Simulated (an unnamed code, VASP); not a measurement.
## GaBSb2: VASP beside the unnamed code

File INCAR:

```
PREC = Accurate
ENCUT = 500
EDIFF = 1E-6
ISMEAR = -1
SIGMA = 0.02
LREAL = F
LASPH = T
NELM = 120
ALGO = Normal
ISIF = 2
LWAVE = F
LCHARG = F
GGA = PE
NBANDS = 36
GGA_COMPAT = F
```

KPOINTS

```
regular mesh
0
Gamma
  6 6 6
```

POSCAR

```
GaBSb2
1.0
   -2.8641197446      2.8641197446      5.5814526058
    2.8641197446     -2.8641197446      5.5814526058
    2.8641197446      2.8641197446     -5.5814526058
B Sb Ga
2 4 2
Direct
    0.0000000000      0.0000000000      0.0000000000
    0.7500000000      0.2500000000      0.5000000000
    0.3750000000      0.3274077334      0.4524077334
    0.0774077334      0.6250000000     -0.0475922666
    0.8750000000      0.9225922666      0.5475922666
    0.6725922666      0.1250000000      0.0475922666
    0.5000000000      0.5000000000      0.0000000000
    0.2500000000      0.7500000000      0.5000000000
```

Input for the unnamed code:

```yaml
crystal:
  lattice:
    - [-2.8641197446, 2.8641197446, 5.5814526058]
    - [2.8641197446, -2.8641197446, 5.5814526058]
    - [2.8641197446, 2.8641197446, -5.5814526058]
  atoms:
    - { symbol: B, position: [0.0, 0.0, 0.0] }
    - { symbol: Sb, position: [0.375, 0.3274077334, 0.4524077334] }
    - { symbol: B, position: [0.75, 0.25, 0.5] }
    - { symbol: Sb, position: [0.0774077334, 0.625, -0.0475922666] }
    - { symbol: Ga, position: [0.5, 0.5, 0.0] }
    - { symbol: Sb, position: [0.875, 0.9225922666, 0.5475922666] }
    - { symbol: Ga, position: [0.25, 0.75, 0.5] }
    - { symbol: Sb, position: [0.6725922666, 0.125, 0.0475922666] }
kpoints:
  mp_grid: { grid: [6, 6, 6] }
  band_path:
    path:
      - [[0.0, 0.0, 0.0], [-1.068393875023e-17, 1.068393875023e-17, 0.5], [0.25, 0.25, 0.25], [1.157346909701e-17, 0.5, -1.157346909701e-17], [0.0, 0.0, 0.0], [0.5, 0.5, -0.5], [0.3158306083453, 0.6841693916547, -0.3158306083453]]
      - [[-0.3158306083453, 0.3158306083453, 0.3158306083453], [0.0, 0.0, 0.0]]
      - [[-1.068393875023e-17, 1.068393875023e-17, 0.5], [-0.1316612166905, 0.1316612166905, 0.5]]
      - [[0.5, 0.5, -0.1316612166905], [0.5, 0.5, -0.5]]
    npoints: 10
hamiltonian:
  xc: pbe
scf:
  occupations: { method: fermi_dirac, width: 0.02 }
  n_extra_bands: 6
output:
  forces: true
  stress: true
  eigenvalues: true
```

Alike in both runs: task single point; functional PBE; k mesh 6 × 6 × 6; occupations fermi-dirac, width 0.02 eV; no spin polarisation.

```csv
,VASP,unnamed code
version,VASP 6.6.1,unnamed code
potentials or method,"VASP PAW PBE potentials, release 64 (B, Sb, Ga_d)","plane waves, PAW"
plane-wave cutoff (eV),500,420
valence electrons in the cell,52,92
```

```csv
,VASP,unnamed code,unnamed code less VASP
pressure (GPa),1.9,1.7,-0.20
rms of the force components (eV/Å),0.060,0.068,+0.0078
```

VASP's potentials hold 52 valence electrons a cell and the unnamed code's 92, so a difference there can come from the potentials and not from the codes.

Spin-orbit coupling is off throughout.

Run times:

- unnamed code: 28 s of wall time on 4 threads of an Intel Xeon at 2.5 GHz (Skylake/Cascade Lake), started by `dft run input.yaml --threads 4 --pin off --max-ram 6451MiB --backend cpu --events-out ev --progress --plain --runs-dir out`.

Each time is that of a single run on a host shared with other jobs, which can slow it. A run may also have computed things that aren't shown. The unnamed code was a development build.
